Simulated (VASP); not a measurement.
A run of VASP 6.6.1:

The input INCAR:

```
SYSTEM = BP
PREC = Accurate
ENCUT = 420
EDIFF = 1E-6
ISMEAR = 0
SIGMA = 0.02
LREAL = .False.
LASPH = .True.
NELM = 120
ALGO = Normal
ISIF = 2
LWAVE = .False.
LCHARG = .True.
LDIPOL = .True.
IDIPOL = 3
DIPOL = 0.5 0.5 0.500
LELF = .True.
LVHAR = .True.
LVACPOTAV = .True.
NBANDS = 11
GGA_COMPAT = .False.
NELMDL = -8
```

File KPOINTS:

```
Automatic mesh
0
Gamma
  12 12 1
  0 0 0
```

The input POSCAR:

```
BP
1.0
    3.1860000000      0.0000000000      0.0000000000
   -1.5930000000      2.7591569364      0.0000000000
    0.0000000000      0.0000000000     28.0000000000
B P
1 1
Direct
    0.3333333333      0.6666666667      0.5051071429
    0.6666666667      0.3333333333      0.4948928571
```

Potentials or basis: VASP PAW LDA potentials, release 64 (B, P).

The run is started by

```bash
$ cat potpaw_LDA.64/B/POTCAR potpaw_LDA.64/P/POTCAR > POTCAR
$ mpirun -np 1 vasp_std > vasp.out
```

Hardware: 1 thread of Intel(R) Xeon(R) Processor (Emerald Rapids), on a shared host.

How long does it take, and how much memory?

Run time: 110 s on 1 thread of Intel(R) Xeon(R) Processor (Emerald Rapids), with other jobs on the host, peak memory 0.26 GiB. Counts: scf iterations 25, k points 19.
